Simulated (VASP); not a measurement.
Write the native input for VASP 6.6.1 that does the following.

```
Task                   : single point
Functional             : PBE
Potentials or basis    : VASP PAW PBE potentials, release 64 (Ge_d, Ga_d)
Cutoff                 : 500 eV
k mesh                 : 8 × 8 × 8
Occupations            : gaussian, width 0.024 eV
Spin                   : no spin polarisation
Dipole correction      : no
Further INCAR settings : ALGO = Normal; EDIFF = 1e-06; NBANDS = 20
```

The structure of GaGe lies in POSCAR:

```
GaGe
1.0
    0.0000000000      2.8978440000      2.8978440000
    2.8978440000      0.0000000000      2.8978440000
    2.8978440000      2.8978440000      0.0000000000
Ge Ga
1 1
Direct
    0.0000000000      0.0000000000      0.0000000000
    0.2500000000      0.2500000000      0.2500000000
```

These files were run (other wordings do the same):

INCAR

```
SYSTEM = GaGe
PREC     = Accurate       ! precision mode
ENCUT    = 500            ! plane-wave cutoff, eV
EDIFF    = 1E-6           ! SCF threshold, eV
ISMEAR   = 0              ! smearing method
SIGMA    = 0.024          ! smearing width, eV
LREAL    = .False.        ! projectors in reciprocal space
LASPH    = .True.         ! aspherical terms in the spheres
NELM     = 120            ! most SCF steps
ALGO     = Normal         ! electronic algorithm
ISIF     = 2              ! what is computed and relaxed
LWAVE    = .False.        ! write WAVECAR
LCHARG   = .False.        ! write CHGCAR
GGA      = PE             ! functional
NBANDS   = 20             ! bands
GGA_COMPAT= .False.
```

KPOINTS

```
regular mesh
0
Gamma
  8 8 8
  0 0 0
```

Potentials or basis: VASP PAW PBE potentials, release 64 (Ge_d, Ga_d).

The run is started by

```console
$ cat potpaw_PBE.64/Ge_d/POTCAR potpaw_PBE.64/Ga_d/POTCAR > POTCAR
$ mpirun -np 1 vasp_std > vasp.out
```

It gave:

| Property | Result |
| --- | --- |
| Pressure | 0.2 GPa |
| Band gap on the k mesh | zero (an odd number of electrons rules out a gap without spin polarisation) |

Caveat: an odd number of electrons without spin polarisation forces a metal; a magnetic or distorted state may lie lower.

Wall time 23 s on 1 thread of Intel Xeon 8481C, with other jobs on the host, peak memory 0.18 GiB.
